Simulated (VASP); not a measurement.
Runs of VASP 6.6.1 on TiAs (zincblende type). The structure is that of space group F-43m (No. 216), or close to it. The cells are those of the table. 

```tsv
cell	gap on the mesh (eV)	pressure (GPa)
a = 3.005 Å, angles 60.0°, 2 atoms	none	374.2
a = 4.079 Å, angles 60.0°, 2 atoms	none	0.2
a = 3.126 Å, angles 60.0°, 2 atoms	none	267.1
a = 4.010 Å, angles 60.0°, 2 atoms	none	(a)
a = 3.706 Å, angles 60.0°, 2 atoms	none	37.5
a = 3.533 Å, angles 60.0°, 2 atoms	none	(b)
a = 3.342 Å, angles 60.0°, 2 atoms	none	139.3
```

Alike in all rows: task single point; level PBE; potentials or basis VASP PAW PBE potentials, release 64 (Ti_sv, As); no spin polarisation; k mesh 11 × 11 × 11; cutoff (eV) 500; smearing fermi-dirac 0.1 eV.

Problem. Estimate the missing entries.

Solution. (a) 4.4; (b) 73.6.

Caveats: an odd number of electrons without spin polarisation forces a metal; a magnetic or distorted state may lie lower; the cell stands under pressure (at least some runs); atoms lie so close that the PAW spheres overlap strongly, which falsifies energies and pressures (at least some runs).

A k mesh can miss the band edges, and the runs leave out spin-orbit coupling on As.

A gap of «none» marks levels without a gap at the run's occupations.

Timing: 7 timed runs behind this (PBE single point; inputs of 2 atoms) took 14 to 59 s of wall time each (median 22 s), on one MPI rank of various AMD EPYC and Intel Xeon processors. Launch command: `mpirun -np 1 vasp_std > vasp.out`. The hosts were shared with other jobs.
